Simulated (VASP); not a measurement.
# Ca2GeSb2 (Immm) in VASP: single point with PBEsol

Aim: the single point of Ca2GeSb2 with PBEsol.

All numbers are computed with VASP 6.6.1; they aren't measurements. Logs are shortened: lines on timing, memory, paths and dates and some standing lists are left out, and cuts for length are marked.

## (1) The cell of the first run

The structure is orthorhombic, space group Immm (No. 71). The conventional cell has a = 3.889 Å, b = 6.080 Å, c = 13.196 Å, α = 90.00°, β = 90.00°, γ = 90.00°. Ca (site symmetry mm2) has 4 Sb at 3.04 to 3.18 Å and 3 Ca at 3.89 to 4.09 Å and 4 Ge at 4.15 Å within 4.2 Å. Ge (site symmetry mmm) has 4 Sb at 2.82 Å within 3.7 Å. Within 3.7 Å of Sb (site symmetry mm2) lie 2 Ge at 2.82 Å and 4 Ca at 3.04 to 3.18 Å.

## (2) Single point, PBEsol

File INCAR:

```
PREC = Accurate
ENCUT = 500
EDIFF = 1E-6
ISMEAR = -1
SIGMA = 0.03
LREAL = False
LASPH = True
NELM = 120
ALGO = Normal
ISIF = 2
LWAVE = False
LCHARG = False
GGA = PS
NBANDS = 30
GGA_COMPAT = False
```

File KPOINTS:

```
Automatic mesh
0
Gamma
  6 6 6
```

File POSCAR:

```
Ca2GeSb2
1.0
   -1.9442605048      3.0401872124      6.5977705048
    1.9442605048     -3.0401872124      6.5977705048
    1.9442605048      3.0401872124     -6.5977705048
Ca Ge Sb
2 1 2
Direct
    0.6551328213      0.6551328213      0.0000000000
    0.3448671787      0.3448671787      0.0000000000
    0.0000000000      0.0000000000      0.0000000000
    0.1545647413      0.6545647413      0.5000000000
    0.8454352587      0.3454352587      0.5000000000
```

Potentials or basis: VASP PAW PBE potentials, release 64 (Ca_sv, Ge_d, Sb).

Started as:

```bash
$ cat potpaw_PBE.64/Ca_sv/POTCAR potpaw_PBE.64/Ge_d/POTCAR potpaw_PBE.64/Sb/POTCAR > POTCAR
$ mpirun -np 1 vasp_std > vasp.out
```

OUTCAR:

```text
PREC = Accurate
   ENCUT = 500
   EDIFF = 1E-6
   ISMEAR = -1
   LREAL = False
   LASPH = True
   NELM = 120
   ISIF = 2
   GGA = PS

 ion  position               nearest neighbor table
   1  0.655  0.655  0.000-   4 3.04   4 3.04   5 3.18   5 3.18
   2  0.345  0.345  0.000-   5 3.04   5 3.04   4 3.18   4 3.18
   3  0.000  0.000  0.000-   4 2.82   5 2.82   4 2.82   5 2.82
   4  0.155  0.655  0.500-   3 2.82   3 2.82   1 3.04   1 3.04   2 3.18   2 3.18
   5  0.845  0.345  0.500-   3 2.82   3 2.82   2 3.04   2 3.04   1 3.18   1 3.18

  LATTYP: Found a body centered orthorhombic cell.
 ALAT       =     3.8885210096
 B/A-ratio  =     1.5636727717
 C/A-ratio  =     3.3934601297

  Lattice vectors:

 A1 = (  -1.9442605048,   3.0401872124,   6.5977705048)
 A2 = (   1.9442605048,  -3.0401872124,   6.5977705048)
 A3 = (   1.9442605048,   3.0401872124,  -6.5977705048)

Analysis of symmetry for initial positions (statically):
=====================================================================
 Subroutine PRICEL returns:
 Original cell was already a primitive cell.

 Routine SETGRP: Setting up the symmetry group for a
 body centered orthorhombic supercell.

 Subroutine GETGRP returns: Found  8 space group operations
 (whereof  8 operations were pure point group operations)
 out of a pool of  8 trial point group operations.

The static configuration has the point symmetry D_2h.

Analysis of symmetry for dynamics (positions and initial velocities):
=====================================================================
 Subroutine PRICEL returns:
 Original cell was already a primitive cell.

 Routine SETGRP: Setting up the symmetry group for a
 body centered orthorhombic supercell.

 Subroutine GETGRP returns: Found  8 space group operations
 (whereof  8 operations were pure point group operations)
 out of a pool of  8 trial point group operations.

The dynamic configuration has the point symmetry D_2h.

 Subroutine INISYM returns: Found  8 space group operations
 (whereof  8 operations are pure point group operations),
 and found     1 'primitive' translations

----------------------------------------------------------------------------------------

                                     Primitive cell

  volume of cell :     155.9955

  direct lattice vectors                    reciprocal lattice vectors
    -1.944260505  3.040187212  6.597770505     0.000000000  0.164463556  0.075783175
     1.944260505 -3.040187212  6.597770505     0.257167185  0.000000000  0.075783175
     1.944260505  3.040187212 -6.597770505     0.257167185  0.164463556  0.000000000

  length of vectors
     7.520203643  7.520203643  7.520203643     0.181083823  0.268100821  0.305259270

  position of ions in fractional coordinates (direct lattice)
     0.655132821  0.655132821  0.000000000
     0.344867179  0.344867179  0.000000000
     0.000000000  0.000000000  0.000000000
     0.154564741  0.654564741  0.500000000
     0.845435259  0.345435259  0.500000000

  ion indices of the primitive-cell ions
   primitive index   ion index
                 1           1
                 2           2
                 3           3
                 4           4
                 5           5

----------------------------------------------------------------------------------------

 KPOINTS: Automatic mesh

Automatic generation of k-mesh.
 Grid dimensions read from file:
 generate k-points for:    6    6    6

 Generating k-lattice:

  Cartesian coordinates                     Fractional coordinates (reciprocal lattice)
     0.000000000  0.027410593  0.012630529     0.166666667 -0.000000000  0.000000000
     0.042861197  0.000000000  0.012630529     0.000000000  0.166666667  0.000000000
     0.042861197  0.027410593  0.000000000     0.000000000 -0.000000000  0.166666667

  Length of vectors
     0.030180637  0.044683470  0.050876545

  Shift w.r.t. Gamma in fractional coordinates (k-lattice)
     0.000000000  0.000000000  0.000000000

 Subroutine IBZKPT returns following result:
 ===========================================

 Found     46 irreducible k-points:

 Following reciprocal coordinates:
            Coordinates               Weight
  0.000000  0.000000  0.000000      1.000000
  0.166667 -0.000000  0.000000      4.000000
  0.333333  0.000000  0.000000      4.000000
  0.500000  0.000000  0.000000      2.000000
 -0.000000  0.166667  0.000000      4.000000
  0.166667  0.166667  0.000000      8.000000
[... 16 lines left out ...]
 -0.166667  0.166667  0.166667      2.000000
  0.166667  0.333333  0.166667      4.000000
 [... further k-points ...]
   k-points           NKPTS =     46   k-points in BZ     NKDIM =     46   number of bands    NBANDS=     30
   number of dos      NEDOS =    301   number of ions     NIONS =      5
   total plane-waves  NPLWV = 175616
   dimension x,y,z NGX =    56 NGY =   56 NGZ =   56
   dimension x,y,z NGXF=   112 NGYF=  112 NGZF=  112
   ions per type =               2   1   2
   NGX,Y,Z   is equivalent  to a cutoff of  12.38, 12.38, 12.38 a.u.
   NGXF,Y,Z  is equivalent  to a cutoff of  24.76, 24.76, 24.76 a.u.
 SYSTEM =  unknown system
   PREC   = accura    normal or accurate (medium, high low for compatibility)
   ISTART =      0    job   : 0-new  1-cont  2-samecut
   ICHARG =      2    charge: 1-file 2-atom 10-const
   ISPIN  =      1    spin polarized calculation?
   LNONCOLLINEAR =      F non collinear calculations
   LSORBIT =      F    spin-orbit coupling
   LASPH  =      T    aspherical Exc in radial PAW
   ENCUT  =  500.0 eV  36.75 Ry    6.06 a.u.  13.71 13.71 13.71*2*pi/ulx,y,z
   NELM   =    120;   NELMIN=  2; NELMDL= -5     # of ELM steps
   EDIFF  = 0.1E-05   stopping-criterion for ELM
   LREAL  =      F    real-space projection
[... 7 lines left out ...]
   TEBEG  =    0.0;   TEEND  =   0.0 temperature during run
   PSTRESS=    0.0 pullay stress
   NELECT =      44.0000    total number of electrons
   NUPDOWN=      -1.0000    fix difference up-down
   EMIN   =  10.00;   EMAX   =-10.00  energy-range for DOS
   EFERMI =   0.00;   METHOD = LEGACY
   ISMEAR =    -1;   SIGMA  =   0.03  broadening in eV -4-tet -1-fermi 0-gaus
   EFERMI_NEDOS =   21; number of points for ismear=-14 and -15
   IALGO  =     38    algorithm
   IMIX   =      4    mixing-type and parameters
     AMIX     =   0.40;   BMIX     =  1.00
     AMIX_MAG =   1.60;   BMIX_MAG =  1.00
  volume/ion in A,a.u.               =      31.20       210.54
  Fermi-wavevector in a.u.,A,eV,Ry     =   1.073631  2.028868 15.683213  1.152684
  Thomas-Fermi vector in A             =   2.209436
   LORBIT       =      0    0 simple, 1 ext, 2 COOP (PROOUT), +10 PAW based schemes
   GGA     = PS    functional components
   LHFCALC =     F    Hartree Fock is set to
   AEXX    =    0.0000 exact exchange contribution
   IVDW    =     0    specifies the selected vdW correction
   LEPSILON=     F    determine dielectric tensor
   LRPA    =     F    only Hartree local field effects (RPA)
 non-spin polarized calculation
  energy-cutoff  :      500.00
  volume of cell :      156.00
 maximum number of plane-waves:      3972
   NGX = 27   NGY = 27   NGZ = 27

 number of electron      43.9999998 magnetization

 Free energy of the ion-electron system (eV)
  ---------------------------------------------------
  ext. energy  EPLUGINS =         0.00000000
  ---------------------------------------------------
  free energy    TOTEN  =       -19.72076446 eV

  energy without entropy =      -19.71190713  energy(sigma->0) =      -19.71633579

 E-fermi :   4.1879     XC(G=0):  -9.0007

 val. band max:        4.1774487126   @ k =   0.3333   0.1667  -0.0000
 cond. band min:       4.1972535689   @ k =  -0.3333   0.3333   0.0000
 fundamental gap:      0.0198048563
 Fermi energy:         4.1879474939

 k-point     1 :       0.0000    0.0000    0.0000
  band No.  band energies     occupation
      1     -36.9935      2.00000
      2     -36.9898      2.00000
      3     -20.1931      2.00000
      4     -20.1892      2.00000
      5     -20.1855      2.00000
      6     -20.1704      2.00000
[... 22 lines left out ...]
     29       7.3979      0.00000
     30       7.5748      0.00000

 k-point     2 :       0.1667   -0.0000    0.0000
  band No.  band energies     occupation
      1     -36.9933      2.00000
      2     -36.9900      2.00000
      3     -20.1931      2.00000
      4     -20.1892      2.00000
      5     -20.1855      2.00000
      6     -20.1704      2.00000
[... 22 lines left out ...]
     29       7.3764      0.00000
     30       7.6483      0.00000

 k-point     3 :       0.3333    0.0000    0.0000
  band No.  band energies     occupation
      1     -36.9928      2.00000
      2     -36.9906      2.00000
      3     -20.1931      2.00000
      4     -20.1892      2.00000
      5     -20.1855      2.00000
      6     -20.1704      2.00000
[... 22 lines left out ...]
     29       7.6047      0.00000
     30       7.8118      0.00000

 k-point     4 :       0.5000    0.0000    0.0000
  band No.  band energies     occupation
      1     -36.9923      2.00000
      2     -36.9911      2.00000
      3     -20.1931      2.00000
      4     -20.1892      2.00000
      5     -20.1855      2.00000
      6     -20.1704      2.00000
[... 22 lines left out ...]
     29       7.8012      0.00000
     30       7.8495      0.00000

 k-point     5 :      -0.0000    0.1667    0.0000
  band No.  band energies     occupation
      1     -36.9919      2.00000
      2     -36.9887      2.00000
      3     -20.1930      2.00000
      4     -20.1906      2.00000
      5     -20.1855      2.00000
      6     -20.1683      2.00000
[... 22 lines left out ...]
     29       7.2963      0.00000
     30       7.4766      0.00000
[... 526 lines left out ...]
     29       7.3228      0.00000
     30       7.4479      0.00000

 k-point    22 :       0.3333    0.1667    0.1667
  band No.  band energies     occupation
      1     -36.9884      2.00000
      2     -36.9871      2.00000
      3     -20.1935      2.00000
      4     -20.1926      2.00000
      5     -20.1853      2.00000
      6     -20.1659      2.00000
[... 22 lines left out ...]
     29       7.3695      0.00000
     30       7.6721      0.00000

 k-point    23 :      -0.1667    0.1667    0.1667
  band No.  band energies     occupation
      1     -36.9889      2.00000
      2     -36.9864      2.00000
      3     -20.1934      2.00000
      4     -20.1926      2.00000
      5     -20.1853      2.00000
      6     -20.1659      2.00000
[... 22 lines left out ...]
     29       7.0266      0.00000
     30       7.0690      0.00000

 k-point    24 :       0.1667    0.3333    0.1667
  band No.  band energies     occupation
      1     -36.9870      2.00000
      2     -36.9858      2.00000
      3     -20.1949      2.00000
      4     -20.1924      2.00000
      5     -20.1852      2.00000
      6     -20.1664      2.00000
[... 22 lines left out ...]
     29       7.3822      0.00000
     30       7.5632      0.00000

 [... further k-points ...]
[... 5 lines left out ...]
  --------------------------------------------------------------------------------------
  -------------------------------------------------------------------------------------
  Total        0.0468083      0.1198184      0.0847534     -0.0000000      0.0000000      0.0000000
  in kB        0.4807524      1.2306147      0.8704736     -0.0000000      0.0000000      0.0000000
  external PRESSURE =       0.8606136 kB  Pullay stress =       0.0000000 kB

 VOLUME and BASIS-vectors are now :
 -----------------------------------------------------------------------------
  energy-cutoff  :      500.00
  volume of cell :      156.00
      direct lattice vectors                 reciprocal lattice vectors
    -1.944260505  3.040187212  6.597770505     0.000000000  0.164463556  0.075783175
     1.944260505 -3.040187212  6.597770505     0.257167185  0.000000000  0.075783175
     1.944260505  3.040187212 -6.597770505     0.257167185  0.164463556  0.000000000

 POSITION                                       TOTAL-FORCE (eV/Angst)
 -----------------------------------------------------------------------------------
      0.00000      0.00000      8.64483         0.000000      0.000000     -0.018384
      0.00000      0.00000      4.55071        -0.000000     -0.000000      0.018384
      0.00000      0.00000      0.00000        -0.000000     -0.000000     -0.000000
      1.94426      0.00000      2.03957         0.000000      0.000000     -0.001334
      0.00000      3.04019      4.55821        -0.000000     -0.000000      0.001334
 -----------------------------------------------------------------------------------
    total drift:                                0.000000      0.000000     -0.000000

  FREE ENERGIE OF THE ION-ELECTRON SYSTEM (eV)
  ---------------------------------------------------
  free  energy   TOTEN  =       -19.7207644586 eV

  energy  without entropy=      -19.7119071286  energy(sigma->0) =      -19.71633579
```

Run time: 4.9 min. Hardware: 1 thread of Intel Xeon (Emerald Rapids), shared host; peak memory 0.56 GiB.

Results:

```yaml
Free_energy: -19.7208 eV
Pressure: 0.1 GPa
Largest_force: 0.018 eV/Å
Band_gap_on_the_k_mesh: zero (bands 22 and 23 overlap by 1.37 eV)
```

Forces in eV/Å, atoms in the order of the input:
```
Ca   0.000  0.000 -0.018
Ca   0.000  0.000  0.018
Ge   0.000  0.000  0.000
Sb   0.000  0.000 -0.001
Sb   0.000  0.000  0.001
```

Levels at points of the mesh, in eV from the Fermi level:
```tsv
k point	band 20	band 21	band 22	band 23	band 24	band 25
(0.00, 0.00, 0.00)	-0.83	-0.70	0.49	0.56	1.53	2.26
(0.50, 0.00, 0.00)	-0.84	-0.19	0.21	0.60	1.59	1.80
(0.00, 0.50, 0.00)	-1.12	-0.94	-0.22	-0.11	1.16	1.32
(0.50, 0.50, 0.00)	-1.60	-1.06	-0.98	-0.88	1.65	2.26
(0.50, 0.50, 0.50)	-0.83	-0.70	-0.13	1.13	1.22	1.42
```

Caveat: the PAW data sets were made with another functional, which shifts forces and pressure a little; spin-orbit coupling is left out, which moves the levels of the heavy elements.
